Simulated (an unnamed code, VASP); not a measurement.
**Zn2InO: VASP beside the unnamed code**

```
Zn In O
1.0
     3.17456    0.00000    0.00000
    -1.58728    2.74925    0.00000
     0.00000    0.00000    7.15134
Zn In O
2 1 1
Cartesian
  0.0000 0.0000 1.2993
  0.0000 0.0000 5.8521
  1.5873 0.9164 3.5757
  0.0000 1.8328 0.0000
```

Change from the starting cell: species swapped into the BiPt2Pb type (P-6m2, No. 187).

Alike in both runs: functional PBE; k mesh 18 × 18 × 8; occupations gaussian, width 0.1 eV; no spin polarisation.

The unnamed code relaxed the structure, and its values are those at the end. VASP's run is a single point on that final structure, the one shown.

```csv
,VASP,unnamed code
version,VASP 6.6.1,unnamed code
potentials or method,"VASP PAW PBE potentials, release 64 (Zn, In_d, O)","scalar-relativistic, plane waves, PAW"
plane-wave cutoff (eV),520,420
valence electrons in the cell,43,43
```

```tsv
	VASP	unnamed code	unnamed code less VASP
gap on the k mesh at the Fermi level (eV)	none	none	-
pressure (GPa)	0.3	0.0	-0.30
rms of the force components (eV/Å)	0.015	0.001	-0.0146
```

A gap of «none» marks a metal or a gap that the smearing closes. The functional is the same, so the differences come from potentials, cutoffs and numerics.

Time and hardware:

- unnamed code: 55 s of wall time on 1 thread of an Intel Xeon 6975P-C (Granite Rapids), started by `dft run input.yaml --threads 1 --pin off --max-ram 2560MiB --backend cpu --events-out ev --progress --plain --runs-dir out`.

Each run was timed once on a shared host, so it is rough. The unnamed code's time covers its whole relaxation, of 4 steps. The unnamed code was a development build.
